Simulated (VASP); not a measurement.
Here is a VASP 6.6.1 calculation.

INCAR

```
SYSTEM = RuICl
PREC     = Accurate       ! precision mode
ENCUT    = 500            ! plane-wave cutoff, eV
EDIFF    = 1E-7           ! SCF threshold, eV
ISMEAR   = -1             ! smearing method
SIGMA    = 0.02           ! smearing width, eV
LREAL    = .FALSE.        ! projectors in reciprocal space
LASPH    = .TRUE.         ! aspherical terms in the spheres
NELM     = 120            ! most SCF steps
ALGO     = Normal         ! electronic algorithm
ISIF     = 3              ! what is computed and relaxed
LWAVE    = .FALSE.        ! write WAVECAR
LCHARG   = .FALSE.        ! write CHGCAR
LDIPOL   = .TRUE.       
IDIPOL   = 3            
DIPOL    = 0.5 0.5 0.500
GGA      = PE             ! functional
IBRION   = 2              ! ionic algorithm
NSW      = 80             ! ionic steps
EDIFFG   = -0.005         ! ionic threshold
GGA_COMPAT= .FALSE.      
NELMIN   = 4            
NELMDL   = -8           
LATTICE_CONSTRAINTS= .TRUE. .TRUE. .FALSE.
```

KPOINTS

```
Automatic mesh
0
G
  12 12 1
  0 0 0
```

Contents of POSCAR:

```
RuICl
1.0
    3.5346347900      0.0000000000      0.0000000000
   -1.7673173950      3.0610835212      0.0000000000
    0.0000000000      0.0000000000     18.0000000000
Ru Cl I
1 1 1
Direct
    0.3333333333      0.6666666667      0.5000000000
    0.6666666667      0.3333333333      0.5958649856
    0.6666666667      0.3333333333      0.4041350144
```

Potentials or basis: VASP PAW PBE potentials, release 64 (Ru_pv, Cl, I).

Launch:

```bash
$ cat potpaw_PBE.64/Ru_pv/POTCAR potpaw_PBE.64/Cl/POTCAR potpaw_PBE.64/I/POTCAR > POTCAR
$ mpirun -np 1 vasp_std > vasp.out
```

(1) Predict the space group after relaxing (to 0.1 Å).

(2) Estimate the band gap on the k mesh.

(3) Estimate the relaxed cell.

Results:

(1) P3m1 (No. 156).

(2) 0.64 eV (least direct gap 0.79 eV).

(3) a = 3.716 Å, b = 3.716 Å, c = 18.000 Å, α = 90.00°, β = 90.00°, γ = 120.00°.

Caveat: the relaxation moved the vacuum too, so the length across it says nothing of the material; spin-orbit coupling is left out, which moves the levels of the heavy elements.

Time and hardware: the PBE cell relaxation behind this (3 atoms in its input) needed 8.7 min of wall time on one MPI rank of Intel Xeon 6975P-C (Granite Rapids). The host was shared, so the time is rough.
